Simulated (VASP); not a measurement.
A run of VASP 6.6.1 is set up as follows.

File INCAR:

```
PREC = Accurate
ENCUT = 520
EDIFF = 1E-6
ISMEAR = 0
SIGMA = 0.05
LREAL = F
LASPH = T
NELM = 80
ALGO = Normal
ISIF = 2
LWAVE = F
LCHARG = F
GGA = PE
NBANDS = 27
```

Contents of KPOINTS:

```
Automatic mesh
0
Gamma
  12 12 12
```

The input POSCAR:

```
FeNi3
1.0
    3.4793483390      0.0000000000      0.0000000000
    0.0000000000      3.4793483390      0.0000000000
    0.0000000000      0.0000000000      3.4793483390
Fe Ni
1 3
Direct
    0.0000000000      0.0000000000      0.0000000000
    0.0000000000      0.5000000000      0.5000000000
    0.5000000000      0.0000000000      0.5000000000
    0.5000000000      0.5000000000      0.0000000000
```

Potentials or basis: VASP PAW PBE potentials, release 64 (Fe, Ni).

Command:

```bash
$ cat potpaw_PBE.64/Fe/POTCAR potpaw_PBE.64/Ni/POTCAR > POTCAR
$ mpirun -np 1 vasp_std > vasp.out
```

(1) Predict the pressure.

(2) What does it give for the band gap on the k mesh?

## Answers

(1) 3.5 GPa.

(2) zero (bands 19 and 20 overlap by 1.12 eV).

Caveat: the cell stands under pressure; the run has no spin polarisation.

Time and hardware: the PBE single point behind this (4 atoms in its input) took 3.8 min on one MPI rank of Intel Xeon 8259CL. The host was shared, so the time is rough.
